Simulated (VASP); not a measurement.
Runs of VASP 6.6.1 on Al3Pd. The structure is that of space group Pm-3m (No. 221), or close to it. The cells are those of the table. 

```tsv
level	cell	k mesh	cutoff (eV)	gap on the mesh (eV)	pressure (GPa)
PBEsol	a = 3.702 Å, 4 atoms	7 × 7 × 7	500	none	30.3
r2SCAN	a = 3.999 Å, 4 atoms	7 × 7 × 7	550	none	-6.2
PBEsol	a = 3.703 Å, 4 atoms	7 × 7 × 7	500	none	30.2
PBEsol	a = 3.925 Å, 4 atoms	7 × 7 × 7	500	none	(a)
PBEsol	a = 3.947 Å, 4 atoms	6 × 6 × 6	500	none	(b)
```

Alike in all rows: task single point; potentials or basis VASP PAW PBE potentials, release 64 (Pd, Al); no spin polarisation; smearing fermi-dirac 0.05 eV.

Q: Fill in the values left out.

A: (a) 0.1; (b) -2.0.

Caveats: the PAW data sets were made with another functional, which shifts forces and pressure a little; the cell stands under pressure (at least some runs); the cell stands under tension (at least some runs).

A k mesh can miss the band edges, and the runs leave out spin-orbit coupling on Pd.

A gap of «none» marks levels without a gap at the run's occupations.

Wall-clock times with 4 atoms in the input: PBEsol single point (4 runs), 21 to 30 s each; r2SCAN single point, 2 min. They ran on one MPI rank of Intel Xeon (Emerald Rapids) or Intel Xeon 8481C. Launch command: `mpirun -np 1 vasp_std > vasp.out`. This isn't a like-for-like benchmark. The hosts were shared with other jobs.
